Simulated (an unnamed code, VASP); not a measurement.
**WC in VASP and in the unnamed code**

```xyz
2
Lattice="2.6771 0.0000 0.0000 -1.3386 2.3184 0.0000 0.0000 0.0000 3.3913" Properties=species:S:1:pos:R:3 pbc="T T T"
W     0.0000    0.0000    0.0000
C     1.3386    0.7728    1.6956
```

Alike in both runs: task single point; functional PBE; k mesh 24 × 24 × 24; occupations gaussian, width 0.15 eV; no spin polarisation.

```csv
,VASP,unnamed code
version,VASP 6.6.1,unnamed code
potentials or method,"VASP PAW PBE potentials, release 64 (W_sv, C_h)","scalar-relativistic, plane waves, PAW"
plane-wave cutoff (eV),1300,420
valence electrons in the cell,18,18
```

|  | VASP | unnamed code | unnamed code less VASP |
| --- | --- | --- | --- |
| gap on the k mesh at the Fermi level (eV) | none | none | - |
| pressure (GPa) | 8.7 | 7.5 | -1.19 |
| traceless stress, the component that is largest in VASP (GPa) | -94.16 | -93.83 | +0.334 |

A gap of «none» marks a metal or a gap that the smearing closes. The functional is the same, so the differences come from potentials, cutoffs and numerics.

Spin-orbit coupling is off throughout.

Time and hardware:

|  | VASP | unnamed code |
| --- | --- | --- |
| wall time | not given | 20 s |
| run on | 1 core | 1 thread |
| processor | Intel Xeon 6975P-C (Granite Rapids) | Arm Neoverse V1 |
| launch command | `mpirun -np 1 vasp_std > vasp.out` | `dft run input.yaml --threads 1 --pin off --max-ram 2560MiB --backend cpu --events-out ev --progress --plain --runs-dir out` |

Each run was timed once on a host shared with other jobs, which can slow it. A time includes anything else that the run computed. The unnamed code was a development build. These times show the scale of the cost.
